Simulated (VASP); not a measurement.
# GaGe: single point with PBE

Crystal: GaGe.

```xyz
2
Lattice="0.0000 2.9715 2.9715 2.9715 0.0000 2.9715 2.9715 2.9715 0.0000" Properties=species:S:1:pos:R:3 pbc="T T T"
Ga    4.4573    4.4573    4.4573
Ge    0.0000    0.0000    0.0000
```

| Property | Result |
| --- | --- |
| Program | VASP 6.6.1 |
| Task | single point |
| Functional | PBE |
| Potentials or basis | VASP PAW PBE potentials, release 64 (Ga_d, Ge_d) |
| Cutoff | 500 eV |
| k mesh | 12 × 12 × 12 |
| Occupations | gaussian, width 0.1 eV |
| Spin | no spin polarisation |

```yaml
Pressure: -3.0 GPa
Band_gap_on_the_k_mesh: zero (an odd number of electrons rules out a gap without spin polarisation)
```

Levels at points of the mesh, in eV from the Fermi level:
```tsv
k point	band 11	band 12	band 13	band 14	band 15	band 16	band 17	band 18
(0.00, 0.00, 0.00)	-10.11	1.37	1.57	1.57	1.57	4.23	4.23	4.23
(0.50, 0.00, 0.00)	-8.35	-5.12	0.37	0.37	1.75	5.20	5.20	8.05
(0.50, 0.50, 0.00)	-7.40	-5.61	-1.12	-1.12	2.33	2.38	10.34	10.34
```

It took 35 s on 1 thread of Intel Xeon 8481C (shared host), peak memory 0.22 GiB.

Caveat: the cell stands under tension; an odd number of electrons without spin polarisation forces a metal; a magnetic or distorted state may lie lower.
